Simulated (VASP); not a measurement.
Write the native input for VASP 6.6.1 that does the following.

* Task: single point
* Functional: PBE
* Potentials or basis: VASP PAW PBE potentials, release 64 (Zn, Se)
* Cutoff: 500 eV
* k mesh: 6 × 6 × 6
* Occupations: gaussian, width 0.02 eV
* Spin: no spin polarisation
* Dipole correction: no
* Further INCAR settings: ALGO = Normal; EDIFF = 1e-06; NBANDS = 16

The structure of ZnSe (Stilleite) lies in POSCAR:

```
ZnSe
1.0
    0.0425070000      2.8338000000      2.8338000000
    2.8338000000      0.0425070000      2.8338000000
    2.8763070000      2.8763070000      0.0000000000
Zn Se
1 1
Direct
    0.0000000000      0.0000000000      0.0000000000
    0.2500000000      0.2500000000      0.2500000000
```

One way to write it, as run:

INCAR

```
SYSTEM = ZnSe
PREC     = Accurate       ! precision mode
ENCUT    = 500            ! plane-wave cutoff, eV
EDIFF    = 1E-6           ! SCF threshold, eV
ISMEAR   = 0              ! smearing method
SIGMA    = 0.02           ! smearing width, eV
LREAL    = .FALSE.        ! projectors in reciprocal space
LASPH    = .TRUE.         ! aspherical terms in the spheres
NELM     = 120            ! most SCF steps
ALGO     = Normal         ! electronic algorithm
ISIF     = 2              ! what is computed and relaxed
LWAVE    = .FALSE.        ! write WAVECAR
LCHARG   = .FALSE.        ! write CHGCAR
GGA      = PE             ! functional
NBANDS   = 16             ! bands
GGA_COMPAT= .FALSE.
```

KPOINTS

```
regular mesh
0
G
  6 6 6
  0 0 0
```

Potentials or basis: VASP PAW PBE potentials, release 64 (Zn, Se).

Launch:

```console
$ cat potpaw_PBE.64/Zn/POTCAR potpaw_PBE.64/Se/POTCAR > POTCAR
$ mpirun -np 1 vasp_std > vasp.out
```

Results of the run:

```json
{
 "Pressure": "2.5 GPa",
 "Largest force": "0.176 eV/Å",
 "Band gap on the k mesh": "1.23 eV, direct"
}
```

Wall time 55 s on 1 thread of AMD EPYC 7R13 (shared host), peak memory 0.16 GiB.
